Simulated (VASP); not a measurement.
Crystal: ZnSe.

```
Zn Se
1.0
     0.00000    2.83244    2.83244
     2.83244    0.00000    2.83244
     2.83244    2.83244    0.00000
Zn Se
1 1
Cartesian
  0.0000 0.0000 0.0000
  1.4162 1.4162 1.4162
```

* Program: VASP 6.6.1
* Task: relaxation of cell and atoms
* Functional: LDA
* Potentials or basis: VASP PAW LDA potentials, release 64 (Zn, Se)
* Cutoff: 500 eV
* k mesh: 8 × 8 × 8
* Occupations: gaussian, width 0.02 eV
* Spin: no spin polarisation

At the start: pressure -3.0 GPa; volume 22.72 Å³/atom.

Problem. How do energy, volume and symmetry change on relaxing?

Solution. Over 3 steps the energy falls by 10.2 meV/atom and the volume is 21.68 Å³/atom (-4.6 %); space group F-43m (No. 216, to 0.1 Å) before and after.

The path:
```
step  energy change (eV)  largest force (eV/Å)  pressure (GPa)  volume (Å³)
   1              0.0000                0.0000           -3.01        45.45
   2             -0.0180                0.0000            1.14        42.69
   3             -0.0204                0.0000            0.00        43.36
```

Final structure:
```
Zn Se
1.0
     0.00000    2.78849    2.78849
     2.78849    0.00000    2.78849
     2.78849    2.78849    0.00000
Zn Se
1 1
Direct
  0.00000 0.00000 0.00000
  0.25000 0.25000 0.25000
```

Timing: the LDA cell relaxation behind this (2 atoms in its input) took 38 s of wall time on one MPI rank of Intel Xeon 8481C. Launch command: `mpirun -np 1 vasp_std > vasp.out`. The host was shared with other jobs, which can slow a run.
